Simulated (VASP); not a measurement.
Write the native input for VASP 6.6.1 that does the following.

```
Task                   : single point
Functional             : PBE
Potentials or basis    : VASP PAW PBE potentials, release 64 (Na_pv, Au)
Cutoff                 : 520 eV
k mesh                 : 12 × 12 × 1
Occupations            : gaussian, width 0.1 eV
Spin                   : no spin polarisation
Dipole correction      : yes
Further INCAR settings : ALGO = Normal; EDIFF = 1e-07; NBANDS = 22
```

The structure of NaAu2 lies in POSCAR:

```
NaAu2
1.0
    4.9597634283      0.0000000031      0.0000000000
   -2.4798817168      4.2952811241      0.0000000000
    0.0000000000      0.0000000000     31.4774896000
Na Au
1 2
Direct
    0.0000000000      0.0000000000      0.2859186077
    0.6666666667      0.3333333333      0.2859455060
    0.3333333333      0.6666666667      0.2858917093
```

The cell was generated, and may not be a known phase.

One way to write it, as run:

INCAR

```
  PREC = Accurate
  ENCUT = 520
  EDIFF = 1E-7
  ISMEAR = 0
  SIGMA = 0.1
  LREAL = False
  LASPH = True
  NELM = 100
  ALGO = Normal
  ISIF = 2
  LWAVE = False
  LCHARG = False
  LDIPOL = True
  IDIPOL = 3
  DIPOL = 0.5 0.5 0.286
  GGA = PE
  NBANDS = 22
```

KPOINTS

```
regular mesh
0
Gamma
  12 12 1
```

Potentials or basis: VASP PAW PBE potentials, release 64 (Na_pv, Au).

Launch:

```console
$ cat potpaw_PBE.64/Na_pv/POTCAR potpaw_PBE.64/Au/POTCAR > POTCAR
$ mpirun -np 1 vasp_std > vasp.out
```

Results of the run:

- Band gap on the k mesh: zero (an odd number of electrons rules out a gap without spin polarisation)

Caveat: spin-orbit coupling is left out, which moves the levels of the heavy elements.

Wall time 5.1 min on 1 thread of Intel(R) Xeon(R) 6975P-C (Granite Rapids), with other jobs on the host, peak memory 0.85 GiB.
